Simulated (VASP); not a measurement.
Crystal: Mg3Zn2O5.

```
CELL_PARAMETERS angstrom
0.00461 -2.97027 0.00909
3.02135 -0.00461 0.00625
-1.49086 1.45529 10.73333
ATOMIC_POSITIONS crystal
Mg 0.64143 0.63455 0.19586
Mg 0.98871 0.97757 0.00464
Mg 0.44152 0.40648 0.81215
Zn 0.78985 0.82594 0.59968
Zn 0.20879 0.18472 0.40374
O 0.47178 0.47510 0.99608
O 0.90562 0.87340 0.79075
O 0.25779 0.32598 0.60520
O 0.67957 0.71635 0.38583
O 0.11494 0.07991 0.20607
```

- Program: VASP 6.6.1
- Task: relaxation of cell and atoms
- Functional: PBE
- Potentials or basis: VASP PAW PBE potentials, release 64 (Mg, Zn, O)
- Cutoff: 600 eV
- k mesh: 4 × 4 × 4
- Occupations: gaussian, width 0.1 eV
- Spin: no spin polarisation

At the start: pressure 6.1 GPa; volume 9.64 Å³/atom.

Question: How do energy, volume and symmetry change on relaxing?

Answer: Over 16 steps the energy falls by 93.5 meV/atom and the volume is 9.83 Å³/atom (+2.0 %); space group P1 (No. 1, to 0.1 Å) before, I4/mmm (No. 139, to 0.1 Å).

The path:
| step | energy change (eV) | largest force (eV/Å) | pressure (GPa) | volume (Å³) |
| --- | --- | --- | --- | --- |
| 1 | 0.0000 | 2.6465 | 6.15 | 96.39 |
| 2 | -0.7002 | 0.9549 | -4.34 | 101.64 |
| 3 | -0.7025 | 0.9589 | -3.89 | 101.32 |
| 4 | -0.8527 | 0.4414 | -0.19 | 98.56 |
| 5 | -0.8720 | 0.4500 | 2.02 | 97.16 |
| 6 | -0.9107 | 0.2793 | 0.21 | 98.21 |
| 7 | -0.9120 | 0.2826 | -0.16 | 98.44 |
| 8 | -0.9249 | 0.1309 | -0.34 | 98.54 |
| 9 | -0.9273 | 0.1174 | -0.44 | 98.60 |
| 10 | -0.9305 | 0.0868 | 0.29 | 98.13 |
| 11 | -0.9306 | 0.0820 | 0.44 | 98.05 |
| 12 | -0.9326 | 0.0486 | 0.04 | 98.30 |
| 13 | -0.9329 | 0.0695 | -0.23 | 98.46 |
| 14 | -0.9340 | 0.0555 | -0.01 | 98.32 |
| 15 | -0.9340 | 0.0612 | 0.02 | 98.31 |
| 16 | -0.9345 | 0.0218 | 0.06 | 98.28 |

Final structure:
```yaml
crystal:
  lattice:
    - [0.00025, -3.03112, -0.00016]
    - [3.03095, -0.00051, 0.00008]
    - [-1.51526, 1.51704, 10.69745]
  atoms:
    - { symbol: Mg, position: [0.60047, 0.59821, 0.19888] }
    - { symbol: Mg, position: [0.00154, 0.99944, 0.00007] }
    - { symbol: Mg, position: [0.39986, 0.40082, 0.80123] }
    - { symbol: Zn, position: [0.79980, 0.80091, 0.60089] }
    - { symbol: Zn, position: [0.19963, 0.20122, 0.39925] }
    - { symbol: O, position: [0.50080, 0.49897, 0.99993] }
    - { symbol: O, position: [0.90065, 0.90174, 0.80355] }
    - { symbol: O, position: [0.29998, 0.30179, 0.60256] }
    - { symbol: O, position: [0.69835, 0.70009, 0.39726] }
    - { symbol: O, position: [0.09892, 0.09681, 0.19638] }
```

Caveat: the k points lie up to 0.52 Å⁻¹ apart in the final cell.

The PBE cell relaxation behind this (10 atoms in its input) took 55 min (wall time) on one MPI rank of Intel Xeon 8259CL. The command was `mpirun -np 1 vasp_std > vasp.out`. The host was shared with other jobs.
